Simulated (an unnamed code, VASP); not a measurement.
## Two plane-wave programs on CO2

```xyz
12
Lattice="6.0217 0.0000 0.0000 0.0000 6.0217 0.0000 0.0000 0.0000 5.7381" Properties=species:S:1:pos:R:3 pbc="T T T"
C     0.0000    0.0000    0.0000
C     3.0109    0.0000    2.8690
C     3.0109    3.0109    0.0000
C     0.0000    3.0109    2.8690
O     0.6713    0.6713    0.6397
O     2.3395    5.3504    3.5087
O     3.6822    2.3395    5.0984
O     5.3504    3.6822    2.2293
O     5.3504    5.3504    5.0984
O     3.6822    0.6713    2.2293
O     2.3395    3.6822    0.6397
O     0.6713    2.3395    3.5087
```

Alike in both runs: task single point; functional PBE; k mesh 4 × 4 × 4; occupations gaussian, width 0.05 eV; no spin polarisation.

|  | VASP | unnamed code |
| --- | --- | --- |
| version | VASP 6.6.1 | unnamed code |
| potentials or method | VASP PAW PBE potentials, release 64 (C, O) | scalar-relativistic, plane waves, PAW |
| plane-wave cutoff (eV) | 520 | 520 |
| valence electrons in the cell | 64 | 64 |

The unnamed code gave:

```
gap on the k mesh at the Fermi level (eV)                     : 6.81
least direct gap on the mesh (eV)                             : 6.81
pressure (GPa)                                                : 6.6
traceless stress, the component that is largest in VASP (GPa) : -0.28
rms of the force components (eV/Å)                            : 1.296
```

Question: Estimate VASP's values.

Answer: gap on the k mesh at the Fermi level (eV): 6.80; least direct gap on the mesh (eV): 6.80; pressure (GPa): 8.2; traceless stress, the component that is largest in VASP (GPa): -0.38; rms of the force components (eV/Å): 1.657.

Atom by atom the forces differ by 0.361 eV/Å (rms over components).

Noted on VASP's run: the standard files for N, O and F lose accuracy on very short bonds.

How long it took:

- unnamed code: 4.9 s of wall time on 2 threads of an Intel Xeon 6975P-C (Granite Rapids), started by `dft run input.yaml --threads 2 --pin off --max-ram 4096MiB --backend cpu --events-out ev --progress --plain --runs-dir out`.

Each run was timed once on a host shared with other jobs, which can slow it. A time includes anything else that the run computed. The unnamed code was a development build.
